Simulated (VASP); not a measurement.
# Si2W (Immm) in VASP: a series of runs, part 2 of 3

VASP 6.6.1. The steps go on from the part before.

## Step 3: Single point, PBE (uniaxial strain along a: -1.5 %, then relaxed in part)

INCAR

```
SYSTEM = Si2W
PREC     = Accurate       ! precision mode
ENCUT    = 520            ! plane-wave cutoff, eV
EDIFF    = 1E-6           ! SCF threshold, eV
ISMEAR   = 0              ! smearing method
SIGMA    = 0.1            ! smearing width, eV
LREAL    = .FALSE.        ! projectors in reciprocal space
LASPH    = .TRUE.         ! aspherical terms in the spheres
NELM     = 60             ! most SCF steps
ALGO     = Normal         ! electronic algorithm
ISIF     = 2              ! what is computed and relaxed
LWAVE    = .FALSE.        ! write WAVECAR
LCHARG   = .FALSE.        ! write CHGCAR
GGA      = PE             ! functional
NBANDS   = 31             ! bands
```

KPOINTS

```
regular mesh
0
G
  12 12 6
  0 0 0
```

POSCAR

```
Si2W
1.0
    3.1805603846      0.0000000000      0.0000000000
    0.0000000000      3.2420018973      0.0000000000
    0.0000000000      0.0000000000      7.8847788414
Si W
4 2
Direct
    0.0000000000      0.0000000000      0.3343915200
    0.5000000000      0.5000000000      0.1656084800
    0.5000000000      0.5000000000      0.8343915200
    0.0000000000      0.0000000000      0.6656084800
    0.0000000000      0.0000000000      0.0000000000
    0.5000000000      0.5000000000      0.5000000000
```

Potentials or basis: VASP PAW PBE potentials, release 64 (Si, W_sv).

Run with:

```console
> cat potpaw_PBE.64/Si/POTCAR potpaw_PBE.64/W_sv/POTCAR > POTCAR
> mpirun -np 1 vasp_std > vasp.out
```

OUTCAR:

```text
SYSTEM = Si2W
   PREC = Accurate
   ENCUT = 520
   EDIFF = 1E-6
   ISMEAR = 0
   LREAL = .FALSE.
   LASPH = .TRUE.
   NELM = 60
   ISIF = 2
   GGA = PE

 ion  position               nearest neighbor table
   1  0.000  0.000  0.334-   4 2.61   6 2.62   6 2.62   6 2.62   6 2.62   2 2.63   2 2.63   2 2.63
                             2 2.63   5 2.64
   2  0.500  0.500  0.166-   3 2.61   5 2.62   5 2.62   5 2.62   5 2.62   1 2.63   1 2.63   1 2.63
                             1 2.63   6 2.64
   3  0.500  0.500  0.834-   2 2.61   5 2.62   5 2.62   5 2.62   5 2.62   4 2.63   4 2.63   4 2.63
                             4 2.63   6 2.64
   4  0.000  0.000  0.666-   1 2.61   6 2.62   6 2.62   6 2.62   6 2.62   3 2.63   3 2.63   3 2.63
                             3 2.63   5 2.64
   5  0.000  0.000  0.000-   2 2.62   3 2.62   2 2.62   3 2.62   2 2.62   3 2.62   2 2.62   3 2.62
                             1 2.64   4 2.64
   6  0.500  0.500  0.500-   1 2.62   4 2.62   1 2.62   4 2.62   1 2.62   4 2.62   1 2.62   4 2.62
                             3 2.64   2 2.64

  LATTYP: Found a simple orthorhombic cell.
 ALAT       =     3.1805603846
 B/A-ratio  =     1.0193178262
 C/A-ratio  =     2.4790533390

  Lattice vectors:

 A1 = (   3.1805603846,   0.0000000000,   0.0000000000)
 A2 = (   0.0000000000,   3.2420018973,   0.0000000000)
 A3 = (   0.0000000000,   0.0000000000,   7.8847788414)

Analysis of symmetry for initial positions (statically):
=====================================================================
 Subroutine PRICEL returns following result:

  LATTYP: Found a body centered orthorhombic cell.
 ALAT       =     3.1805603846
 B/A-ratio  =     1.0193178262
 C/A-ratio  =     2.4790533390

  Lattice vectors:

 A1 = (  -1.5902801923,   1.6210009487,   3.9423894207)
 A2 = (   1.5902801923,  -1.6210009487,   3.9423894207)
 A3 = (   1.5902801923,   1.6210009487,  -3.9423894207)

   2 primitive cells build up your supercell.

 Routine SETGRP: Setting up the symmetry group for a
 simple orthorhombic supercell.

 Subroutine GETGRP returns: Found  8 space group operations
 (whereof  8 operations were pure point group operations)
 out of a pool of  8 trial point group operations.

The static configuration has the point symmetry D_2h.

Analysis of symmetry for dynamics (positions and initial velocities):
=====================================================================
 Subroutine PRICEL returns following result:

  LATTYP: Found a body centered orthorhombic cell.
 ALAT       =     3.1805603846
 B/A-ratio  =     1.0193178262
 C/A-ratio  =     2.4790533390

  Lattice vectors:

 A1 = (  -1.5902801923,   1.6210009487,   3.9423894207)
 A2 = (   1.5902801923,  -1.6210009487,   3.9423894207)
 A3 = (   1.5902801923,   1.6210009487,  -3.9423894207)

   2 primitive cells build up your supercell.

 Routine SETGRP: Setting up the symmetry group for a
 simple orthorhombic supercell.

 Subroutine GETGRP returns: Found  8 space group operations
 (whereof  8 operations were pure point group operations)
 out of a pool of  8 trial point group operations.
[... 54 lines left out ...]
 ===========================================

 Found    196 irreducible k-points:

 Following reciprocal coordinates:
            Coordinates               Weight
  0.000000  0.000000  0.000000      1.000000
  0.083333  0.000000  0.000000      2.000000
  0.166667  0.000000  0.000000      2.000000
  0.250000  0.000000  0.000000      2.000000
  0.333333  0.000000  0.000000      2.000000
  0.416667  0.000000  0.000000      2.000000
[... 16 lines left out ...]
  0.083333  0.250000  0.000000      4.000000
  0.166667  0.250000  0.000000      4.000000
 [... further k-points ...]
   k-points           NKPTS =    196   k-points in BZ     NKDIM =    196   number of bands    NBANDS=     31
   number of dos      NEDOS =    301   number of ions     NIONS =      6
   total plane-waves  NPLWV =  34560
   dimension x,y,z NGX =    24 NGY =   24 NGZ =   60
   dimension x,y,z NGXF=    48 NGYF=   48 NGZF=  120
   ions per type =               4   2
   NGX,Y,Z   is equivalent  to a cutoff of  12.54, 12.31, 12.65 a.u.
   NGXF,Y,Z  is equivalent  to a cutoff of  25.09, 24.61, 25.30 a.u.
 SYSTEM =  Si2W
   PREC   = accura    normal or accurate (medium, high low for compatibility)
   ISTART =      0    job   : 0-new  1-cont  2-samecut
   ICHARG =      2    charge: 1-file 2-atom 10-const
   ISPIN  =      1    spin polarized calculation?
   LNONCOLLINEAR =      F non collinear calculations
   LSORBIT =      F    spin-orbit coupling
   LASPH  =      T    aspherical Exc in radial PAW
   ENCUT  =  520.0 eV  38.22 Ry    6.18 a.u.   5.91  6.03 14.66*2*pi/ulx,y,z
   NELM   =     60;   NELMIN=  2; NELMDL= -5     # of ELM steps
   EDIFF  = 0.1E-05   stopping-criterion for ELM
   LREAL  =      F    real-space projection
   EDIFFG = 0.1E-04   stopping-criterion for IOM
   NSW    =      0    number of steps for IOM
   IBRION =     -1    ionic relax: 0-MD 1-quasi-New 2-CG
   NFREE  =      0    steps in history (QN), initial steepest desc. (CG)
   ISIF   =      2    stress and relaxation
   ISYM   =      2    0-nonsym 1-usesym 2-fastsym
   POTIM  = 0.5000    time-step for ionic-motion
   TEBEG  =    0.0;   TEEND  =   0.0 temperature during run
   PSTRESS=    0.0 pullay stress
   NELECT =      44.0000    total number of electrons
   NUPDOWN=      -1.0000    fix difference up-down
   EMIN   =  10.00;   EMAX   =-10.00  energy-range for DOS
   EFERMI =   0.00;   METHOD = LEGACY
   ISMEAR =     0;   SIGMA  =   0.10  broadening in eV -4-tet -1-fermi 0-gaus
   EFERMI_NEDOS =   21; number of points for ismear=-14 and -15
   IALGO  =     38    algorithm
   IMIX   =      4    mixing-type and parameters
     AMIX     =   0.40;   BMIX     =  1.00
     AMIX_MAG =   1.60;   BMIX_MAG =  1.00
  volume/ion in A,a.u.               =      13.55        91.44
  Fermi-wavevector in a.u.,A,eV,Ry     =   1.334106  2.521094 24.216167  1.779838
  Thomas-Fermi vector in A             =   2.462913
   LORBIT       =      0    0 simple, 1 ext, 2 COOP (PROOUT), +10 PAW based schemes
   GGA     = PE    functional components
   LHFCALC =     F    Hartree Fock is set to
   AEXX    =    0.0000 exact exchange contribution
   IVDW    =     0    specifies the selected vdW correction
   LEPSILON=     F    determine dielectric tensor
   LRPA    =     F    only Hartree local field effects (RPA)
 non-spin polarized calculation
 Gauss-broadening in eV      SIGMA  =   0.10
  energy-cutoff  :      520.00
  volume of cell :       81.30
 maximum number of plane-waves:      2224
 NGX is ok and might be reduce to    24

 number of electron      44.0000000 magnetization

 Free energy of the ion-electron system (eV)
  ---------------------------------------------------
  ext. energy  EPLUGINS =         0.00000000
  ---------------------------------------------------
  free energy    TOTEN  =       -49.60678831 eV

  energy without entropy =      -49.60399287  energy(sigma->0) =      -49.60539059

 E-fermi :  11.9490     XC(G=0): -12.5043

 val. band max:       11.9482225810   @ k =   0.0833   0.0833   0.1667
 cond. band min:      11.9711081707   @ k =   0.0000   0.1667   0.1667
 fundamental gap:      0.0228855896
 Fermi energy:        11.9490493787

 k-point     1 :       0.0000    0.0000    0.0000
  band No.  band energies     occupation
      1     -61.9770      2.00000
      2     -61.9770      2.00000
      3     -26.2535      2.00000
      4     -26.2373      2.00000
      5     -26.2367      2.00000
      6     -26.2355      2.00000
[... 805 lines left out ...]
     30      16.7313      0.00000
     31      16.8812      0.00000

 [... further k-points ...]

------------------------ aborting loop because EDIFF is reached ----------------------------------------

  FORCE on cell =-STRESS in cart. coord.  units (eV):
  Direction    XX          YY          ZZ          XY          YZ          ZX
  --------------------------------------------------------------------------------------
  -------------------------------------------------------------------------------------
  Total        2.9426340      0.0587672      0.0185322      0.0000000      0.0000000      0.0000000
  in kB       57.9883045      1.1580819      0.3651998      0.0000000      0.0000000      0.0000000
  external PRESSURE =      19.8371954 kB  Pullay stress =       0.0000000 kB

 VOLUME and BASIS-vectors are now :
 -----------------------------------------------------------------------------
  energy-cutoff  :      520.00
  volume of cell :       81.30
      direct lattice vectors                 reciprocal lattice vectors
     3.180560385  0.000000000  0.000000000     0.314410003  0.000000000  0.000000000
     0.000000000  3.242001897  0.000000000     0.000000000  0.308451393  0.000000000
     0.000000000  0.000000000  7.884778841     0.000000000  0.000000000  0.126826639

 POSITION                                       TOTAL-FORCE (eV/Angst)
 -----------------------------------------------------------------------------------
      0.00000      0.00000      2.63660         0.000000     -0.000000     -0.004023
      1.59028      1.62100      1.30579         0.000000     -0.000000      0.004023
      1.59028      1.62100      6.57899        -0.000000      0.000000     -0.004023
      0.00000      0.00000      5.24818        -0.000000      0.000000      0.004023
      0.00000      0.00000      0.00000        -0.000000     -0.000000      0.000000
      1.59028      1.62100      3.94239         0.000000      0.000000      0.000000
 -----------------------------------------------------------------------------------
    total drift:                                0.000000      0.000000     -0.000000

  FREE ENERGIE OF THE ION-ELECTRON SYSTEM (eV)
  ---------------------------------------------------
  free  energy   TOTEN  =       -49.6067883136 eV

  energy  without entropy=      -49.6039928743  energy(sigma->0) =      -49.60539059
```

Run time: 2.7 min. Hardware: 1 thread of Intel Xeon 6975P-C (Granite Rapids), shared host; peak memory 0.47 GiB.

Results:

* Free energy: -49.6068 eV
* Pressure: 2.0 GPa
* Largest force: 0.004 eV/Å
* Band gap on the k mesh: zero (bands 22 and 23 overlap by 1.12 eV)

Forces in eV/Å, atoms in the order of the input:
```
Si   0.000  0.000 -0.004
Si   0.000  0.000  0.004
Si   0.000  0.000 -0.004
Si   0.000  0.000  0.004
W    0.000  0.000  0.000
W    0.000  0.000  0.000
```

Stress tensor (GPa, compression positive):
```
5.80 0.00 0.00
0.00 0.12 0.00
0.00 0.00 0.04
```

Levels at points of the mesh, in eV from the Fermi level:
```tsv
k point	band 20	band 21	band 22	band 23	band 24	band 25
(0.00, 0.00, 0.00)	-0.69	-0.63	-0.43	0.60	0.77	2.55
(0.50, 0.00, 0.00)	-2.75	-0.82	-0.82	2.06	2.06	3.15
(0.00, 0.50, 0.00)	-2.59	-0.60	-0.60	2.04	2.04	2.71
(0.50, 0.50, 0.00)	-3.34	-1.80	-1.80	2.63	2.63	2.83
(0.00, 0.00, 0.50)	-2.11	0.68	0.68	1.34	1.34	1.45
(0.50, 0.00, 0.50)	-2.80	-0.57	-0.57	2.58	2.58	2.87
(0.00, 0.50, 0.50)	-2.64	-0.36	-0.36	2.47	2.47	2.92
(0.50, 0.50, 0.50)	-2.55	-2.44	-2.44	-0.05	-0.05	2.88
```

Caveat: the cell differs from its parent crystal (uniaxial strain along a: -1.5 %, then relaxed in part); the stress differs along the axes, from 0 to 6 GPa; spin-orbit coupling is left out, which moves the levels of the heavy elements.

(Continued in part 3 of 3.)

The gap in the log of VASP goes by the Fermi energy; the results here count the filled bands.